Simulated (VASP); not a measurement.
Cs4ErTe:

```
CELL_PARAMETERS angstrom
5.49399 0.00000 0.00000
-2.74699 4.75793 0.00000
0.00000 0.00000 10.15434
ATOMIC_POSITIONS crystal
Cs 0.33333 0.66667 0.37744
Cs 0.66667 0.33333 0.37744
Cs 0.33333 0.66667 0.88340
Cs 0.66667 0.33333 0.88340
Er 0.00000 0.00000 0.10980
Te 0.00000 0.00000 0.74327
```

The cell was generated, and may not be a known phase.

```yaml
Program: VASP 6.6.1
Task: relaxation of cell and atoms
Functional: PBE
Potentials_or_basis: VASP PAW PBE potentials, release 64 (Cs_sv, Er_3, Te), 4f in core
Cutoff: 500 eV
k_mesh: 4 × 4 × 2
Occupations: gaussian, width 0.2 eV
Spin: no spin polarisation
```

At the start: pressure 7.0 GPa; volume 44.24 Å³/atom.

Q: Where does the relaxation end?

A: Over 30 steps the energy falls by 632.7 meV/atom and the volume is 75.66 Å³/atom (+71.0 %); space group P6mm (No. 183, to 0.1 Å) before and after.

The path:
| step | energy change (eV) | largest force (eV/Å) | pressure (GPa) | volume (Å³) |
| --- | --- | --- | --- | --- |
| 1 | 0.0000 | 0.6837 | 6.97 | 265.43 |
| 2 | -2.5163 | 0.5505 | 0.91 | 344.64 |
| 3 | -2.7840 | 0.7404 | 0.11 | 374.40 |
| 4 | -2.8674 | 0.9707 | -0.81 | 437.71 |
| 5 | -2.8922 | 0.9172 | -0.62 | 418.96 |
| 6 | -3.1853 | 1.0117 | -0.54 | 407.87 |
| 7 | -3.6202 | 0.3732 | 0.57 | 370.26 |
| 8 | -3.6213 | 0.7328 | -0.11 | 384.93 |
| 9 | -3.6657 | 0.4160 | 0.13 | 378.51 |
| 10 | -3.6672 | 0.3000 | 0.21 | 376.76 |
| 11 | -3.6870 | 0.1069 | 0.23 | 383.40 |
| 12 | -3.6948 | 0.1324 | 0.28 | 390.16 |
| 13 | -3.7086 | 0.0762 | 0.19 | 396.53 |
| 14 | -3.7308 | 0.1409 | -0.05 | 415.99 |
| 15 | -3.7322 | 0.1956 | -0.12 | 422.00 |
| 16 | -3.7385 | 0.1535 | -0.09 | 422.88 |
| 17 | -3.7493 | 0.0962 | -0.02 | 425.19 |
| 18 | -3.7414 | 0.4697 | 0.16 | 429.50 |
| 19 | -3.7510 | 0.2114 | 0.04 | 426.59 |
| 20 | -3.7556 | 0.1039 | -0.04 | 429.74 |
| 21 | -3.7556 | 0.1087 | -0.04 | 429.86 |
| 22 | -3.7599 | 0.0946 | -0.01 | 429.56 |
| 23 | -3.7691 | 0.1312 | 0.07 | 428.63 |
| 24 | -3.7705 | 0.2805 | 0.26 | 426.64 |
| 25 | -3.7728 | 0.2168 | 0.18 | 427.51 |
| 26 | -3.7751 | 0.1823 | 0.16 | 428.81 |
| 27 | -3.7806 | 0.0821 | 0.11 | 432.72 |
| 28 | -3.7852 | 0.2274 | 0.03 | 440.58 |
| 29 | -3.7901 | 0.1803 | 0.03 | 444.31 |
| 30 | -3.7964 | 0.0723 | 0.04 | 453.94 |

Final structure:
```cif
data_structure
_symmetry_space_group_name_H-M 'P 1'
_symmetry_Int_Tables_number 1
_cell_length_a 7.2555
_cell_length_b 7.2555
_cell_length_c 9.9570
_cell_angle_alpha 90.000
_cell_angle_beta 90.000
_cell_angle_gamma 120.000
_cell_volume 453.94
loop_
_atom_site_label
_atom_site_type_symbol
_atom_site_fract_x
_atom_site_fract_y
_atom_site_fract_z
_atom_site_occupancy
Cs1 Cs 0.33333 0.66667 0.34719 1
Cs2 Cs 0.66667 0.33333 0.34719 1
Cs3 Cs 0.33333 0.66667 0.88973 1
Cs4 Cs 0.66667 0.33333 0.88973 1
Er1 Er 0.00000 0.00000 0.09326 1
Te1 Te 0.00000 0.00000 0.80764 1
```

Caveat: the volume moved by over 15 % at a fixed basis, so the end points are rough; the relaxation stopped at a loose force limit of 0.08 eV/Å, so its end isn't a converged minimum.

Cost: the PBE cell relaxation behind this (6 atoms in its input) took 21 min of wall time on one MPI rank of Intel Xeon 6975P-C (Granite Rapids). The command was `mpirun -np 1 vasp_std > vasp.out`. The host was shared with other jobs, which can slow a run.
